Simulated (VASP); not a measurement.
# Mg (P6/mmm) in VASP: single point with LDA

Aim: the single point of Mg with LDA.

All numbers are computed with VASP 6.6.1; they aren't measurements. Logs are shortened: lines on timing, memory, paths and dates and some standing lists are left out, and cuts for length are marked.

## 1. The cell of the first run

It takes space group P6/mmm (No. 191, hexagonal). Conventional cell: a = 3.696 Å, b = 3.696 Å, c = 4.338 Å, α = 90.00°, β = 90.00°, γ = 120.00°. Within 4.9 Å of Mg (site symmetry 6/mmm) lie 8 Mg at 3.70 to 4.34 Å.

This isn't the form of Mg at room conditions, which is hcp.

## 2. Single point, LDA

The input, INCAR:

```
SYSTEM = Mg
PREC = Accurate ; ENCUT = 600
EDIFF = 1E-6 ; ISMEAR = 0
SIGMA = 0.1 ; LREAL = .FALSE.
LASPH = .TRUE. ; NELM = 120
ALGO = Normal ; ISIF = 2
LWAVE = .FALSE. ; LCHARG = .FALSE.
GGA = CA ; NBANDS = 7
GGA_COMPAT = .FALSE.
```

The input, KPOINTS:

```
regular mesh
0
G
  7 7 5
  0 0 0
```

The input, POSCAR:

```
Mg
1.0
    3.6963710000      0.0000000000      0.0000000000
   -1.8481860000      3.2011510000      0.0000000000
    0.0000000000      0.0000000000      4.3380520000
Mg
1
Direct
    0.0000000000      0.0000000000      0.0000000000
```

Potentials or basis: VASP PAW LDA potentials, release 64 (Mg).

Run with:

```bash
> cat potpaw_LDA.64/Mg/POTCAR > POTCAR
> mpirun -np 1 vasp_std > vasp.out
```

OUTCAR:

```text
SYSTEM = Mg
   PREC = Accurate
   ENCUT = 600
   EDIFF = 1E-6
   ISMEAR = 0
   LREAL = .FALSE.
   LASPH = .TRUE.
   NELM = 120
   ISIF = 2
   GGA = CA

 ion  position               nearest neighbor table
   1  0.000  0.000  0.000-

  LATTYP: Found a hexagonal cell.
 ALAT       =     3.6963710000
 C/A-ratio  =     1.1735975637

  Lattice vectors:

 A1 = (   3.6963710000,   0.0000000000,   0.0000000000)
 A2 = (  -1.8481860000,   3.2011510000,   0.0000000000)
 A3 = (   0.0000000000,   0.0000000000,   4.3380520000)

Analysis of symmetry for initial positions (statically):
=====================================================================
 Subroutine PRICEL returns:
 Original cell was already a primitive cell.

 Routine SETGRP: Setting up the symmetry group for a
 hexagonal supercell.

 Subroutine GETGRP returns: Found 24 space group operations
 (whereof 24 operations were pure point group operations)
 out of a pool of 24 trial point group operations.

The static configuration has the point symmetry D_6h.

Analysis of symmetry for dynamics (positions and initial velocities):
=====================================================================
 Subroutine PRICEL returns:
 Original cell was already a primitive cell.

 Routine SETGRP: Setting up the symmetry group for a
 hexagonal supercell.

 Subroutine GETGRP returns: Found 24 space group operations
 (whereof 24 operations were pure point group operations)
 out of a pool of 24 trial point group operations.

The dynamic configuration has the point symmetry D_6h.

 Subroutine INISYM returns: Found 24 space group operations
 (whereof 24 operations are pure point group operations),
 and found     1 'primitive' translations

----------------------------------------------------------------------------------------

                                     Primitive cell

  volume of cell :      51.3306

  direct lattice vectors                    reciprocal lattice vectors
     3.696371000  0.000000000  0.000000000     0.270535615  0.156193861  0.000000000
    -1.848186000  3.201151000  0.000000000     0.000000000  0.312387638  0.000000000
     0.000000000  0.000000000  4.338052000     0.000000000  0.000000000  0.230518214

  length of vectors
     3.696371000  3.696371087  4.338052000     0.312387645  0.312387638  0.230518214

  position of ions in fractional coordinates (direct lattice)
     0.000000000  0.000000000  0.000000000

  ion indices of the primitive-cell ions
   primitive index   ion index
                 1           1

----------------------------------------------------------------------------------------

 KPOINTS: regular mesh

Automatic generation of k-mesh.
 Grid dimensions read from file:
 generate k-points for:    7    7    5

 Generating k-lattice:

  Cartesian coordinates                     Fractional coordinates (reciprocal lattice)
     0.038647945  0.022313409  0.000000000     0.142857143  0.000000000  0.000000000
     0.000000000  0.044626805  0.000000000     0.000000000  0.142857143  0.000000000
     0.000000000  0.000000000  0.046103643     0.000000000  0.000000000  0.200000000

  Length of vectors
     0.044626806  0.044626805  0.046103643

  Shift w.r.t. Gamma in fractional coordinates (k-lattice)
     0.000000000  0.000000000  0.000000000

 Subroutine IBZKPT returns following result:
 ===========================================

 Found     24 irreducible k-points:

 Following reciprocal coordinates:
            Coordinates               Weight
  0.000000  0.000000  0.000000      1.000000
  0.142857 -0.000000  0.000000      6.000000
  0.285714 -0.000000  0.000000      6.000000
  0.428571 -0.000000  0.000000      6.000000
  0.142857  0.142857  0.000000      6.000000
  0.285714  0.142857  0.000000     12.000000
[... 16 lines left out ...]
  0.428571  0.142857  0.400000     12.000000
  0.285714  0.285714  0.400000     12.000000
   k-points           NKPTS =     24   k-points in BZ     NKDIM =     24   number of bands    NBANDS=      7
   number of dos      NEDOS =    301   number of ions     NIONS =      1
   total plane-waves  NPLWV =  32400
   dimension x,y,z NGX =    30 NGY =   30 NGZ =   36
   dimension x,y,z NGXF=    60 NGYF=   60 NGZF=   72
   ions per type =               1
   NGX,Y,Z   is equivalent  to a cutoff of  13.49, 13.49, 13.80 a.u.
   NGXF,Y,Z  is equivalent  to a cutoff of  26.99, 26.99, 27.59 a.u.
 SYSTEM =  Mg
   PREC   = accura    normal or accurate (medium, high low for compatibility)
   ISTART =      0    job   : 0-new  1-cont  2-samecut
   ICHARG =      2    charge: 1-file 2-atom 10-const
   ISPIN  =      1    spin polarized calculation?
   LNONCOLLINEAR =      F non collinear calculations
   LSORBIT =      F    spin-orbit coupling
   LASPH  =      T    aspherical Exc in radial PAW
   ENCUT  =  600.0 eV  44.10 Ry    6.64 a.u.   7.38  7.38  8.66*2*pi/ulx,y,z
   NELM   =    120;   NELMIN=  2; NELMDL= -5     # of ELM steps
   EDIFF  = 0.1E-05   stopping-criterion for ELM
   LREAL  =      F    real-space projection
   EDIFFG = 0.1E-04   stopping-criterion for IOM
   NSW    =      0    number of steps for IOM
   IBRION =     -1    ionic relax: 0-MD 1-quasi-New 2-CG
   NFREE  =      0    steps in history (QN), initial steepest desc. (CG)
   ISIF   =      2    stress and relaxation
   ISYM   =      2    0-nonsym 1-usesym 2-fastsym
   POTIM  = 0.5000    time-step for ionic-motion
   TEBEG  =    0.0;   TEEND  =   0.0 temperature during run
   PSTRESS=    0.0 pullay stress
   NELECT =       2.0000    total number of electrons
   NUPDOWN=      -1.0000    fix difference up-down
   EMIN   =  10.00;   EMAX   =-10.00  energy-range for DOS
   EFERMI =   0.00;   METHOD = LEGACY
   ISMEAR =     0;   SIGMA  =   0.10  broadening in eV -4-tet -1-fermi 0-gaus
   EFERMI_NEDOS =   21; number of points for ismear=-14 and -15
   IALGO  =     38    algorithm
   IMIX   =      4    mixing-type and parameters
     AMIX     =   0.40;   BMIX     =  1.00
     AMIX_MAG =   1.60;   BMIX_MAG =  1.00
  volume/ion in A,a.u.               =      51.33       346.40
  Fermi-wavevector in a.u.,A,eV,Ry     =   0.555000  1.048797  4.190929  0.308025
  Thomas-Fermi vector in A             =   1.588548
   LORBIT       =      0    0 simple, 1 ext, 2 COOP (PROOUT), +10 PAW based schemes
   GGA     = CA    functional components
   LHFCALC =     F    Hartree Fock is set to
   AEXX    =    0.0000 exact exchange contribution
   IVDW    =     0    specifies the selected vdW correction
   LEPSILON=     F    determine dielectric tensor
   LRPA    =     F    only Hartree local field effects (RPA)
 non-spin polarized calculation
 Gauss-broadening in eV      SIGMA  =   0.10
  energy-cutoff  :      600.00
  volume of cell :       51.33
 maximum number of plane-waves:      1739
 NGX is ok and might be reduce to    30
   NGX = 15   NGY = 15   NGZ = 17

 number of electron       2.0000000 magnetization

 Free energy of the ion-electron system (eV)
  ---------------------------------------------------
  ext. energy  EPLUGINS =         0.00000000
  ---------------------------------------------------
  free energy    TOTEN  =        -0.85549134 eV

  energy without entropy =       -0.85248270  energy(sigma->0) =       -0.85398702

 E-fermi :  -0.5714     XC(G=0):  -6.2913

 val. band max:       -0.7656679100   @ k =   0.4286   0.1429   0.0000
 cond. band min:      -0.5335176231   @ k =   0.4286   0.1429   0.2000
 fundamental gap:      0.2321502869
 Fermi energy:        -0.5713736619

 k-point     1 :       0.0000    0.0000    0.0000
  band No.  band energies     occupation
      1      -4.8397      2.00000
      2       2.7732      0.00000
      3       3.9691      0.00000
      4       8.0995      0.00000
      5       8.0995      0.00000
      6       9.1379      0.00000
      7       9.1379      0.00000

 k-point     2 :       0.1429   -0.0000    0.0000
  band No.  band energies     occupation
      1      -4.5424      2.00000
      2       3.0431      0.00000
      3       4.1699      0.00000
      4       5.6248      0.00000
      5       6.9404      0.00000
      6       8.1827      0.00000
      7      10.8300      0.00000

 k-point     3 :       0.2857   -0.0000    0.0000
  band No.  band energies     occupation
      1      -3.6558      2.00000
      2       2.4014      0.00000
      3       3.8432      0.00000
      4       5.1619      0.00000
      5       5.9033      0.00000
      6       7.1685      0.00000
      7       9.7127      0.00000

 k-point     4 :       0.4286   -0.0000    0.0000
  band No.  band energies     occupation
      1      -2.2052      2.00000
      2      -0.1153      0.00000
      3       5.0774      0.00000
      4       5.3775      0.00000
      5       5.8907      0.00000
      6       7.2522      0.00000
      7       7.4514      0.00000

 k-point     5 :       0.1429    0.1429    0.0000
  band No.  band energies     occupation
      1      -3.9504      2.00000
      2       3.5788      0.00000
      3       3.7410      0.00000
      4       4.3027      0.00000
      5       5.1942      0.00000
      6       9.7370      0.00000
      7      10.3156      0.00000
[... 161 lines left out ...]
 k-point    22 :       0.2857    0.1429    0.4000
  band No.  band energies     occupation
      1      -1.8915      2.00000
      2       0.8166      0.00000
      3       2.1586      0.00000
      4       4.0904      0.00000
      5       4.9758      0.00000
      6       7.2040      0.00000
      7       9.8888      0.00000

 k-point    23 :       0.4286    0.1429    0.4000
  band No.  band energies     occupation
      1      -0.2861      0.00005
      2      -0.0068      0.00000
      3       2.0595      0.00000
      4       3.2097      0.00000
      5       3.8352      0.00000
      6       6.8756      0.00000
      7       9.6556      0.00000

 k-point    24 :       0.2857    0.2857    0.4000
  band No.  band energies     occupation
      1      -0.4464      0.07721
      2       1.4402      0.00000
      3       1.6732      0.00000
      4       2.1739      0.00000
      5       4.2112      0.00000
      6       4.9776      0.00000
      7      12.6266      0.00000

------------------------ aborting loop because EDIFF is reached ----------------------------------------

  FORCE on cell =-STRESS in cart. coord.  units (eV):
  Direction    XX          YY          ZZ          XY          YZ          ZX
  --------------------------------------------------------------------------------------
  -------------------------------------------------------------------------------------
  Total       -1.5069318     -1.5069317     -1.0312054      0.0000002      0.0000000     -0.0000000
  in kB      -47.0357118    -47.0357063    -32.1869103      0.0000073      0.0000000     -0.0000000
  external PRESSURE =     -42.0861095 kB  Pullay stress =       0.0000000 kB

 VOLUME and BASIS-vectors are now :
 -----------------------------------------------------------------------------
  energy-cutoff  :      600.00
  volume of cell :       51.33
      direct lattice vectors                 reciprocal lattice vectors
     3.696371000  0.000000000  0.000000000     0.270535615  0.156193861  0.000000000
    -1.848186000  3.201151000  0.000000000     0.000000000  0.312387638  0.000000000
     0.000000000  0.000000000  4.338052000     0.000000000  0.000000000  0.230518214

 POSITION                                       TOTAL-FORCE (eV/Angst)
 -----------------------------------------------------------------------------------
      0.00000      0.00000      0.00000         0.000000      0.000000      0.000000
 -----------------------------------------------------------------------------------
    total drift:                               -0.000000     -0.000000     -0.000000

  FREE ENERGIE OF THE ION-ELECTRON SYSTEM (eV)
  ---------------------------------------------------
  free  energy   TOTEN  =        -0.8554913419 eV

  energy  without entropy=       -0.8524827026  energy(sigma->0) =       -0.85398702
```

Wall time 5.8 s (1 thread of AMD EPYC 7R13 (Zen 3), shared host); peak memory 0.12 GiB.

Results:

```
Free energy            : -0.8555 eV
Pressure               : -4.2 GPa
Band gap on the k mesh : zero (bands 1 and 2 overlap by 0.85 eV)
```

Stress tensor (GPa, compression positive):
```
-4.70  0.00  0.00
 0.00 -4.70  0.00
 0.00  0.00 -3.22
```

Caveat: the cell stands under tension.

The gap in the log of VASP goes by the Fermi energy; the results here count the filled bands.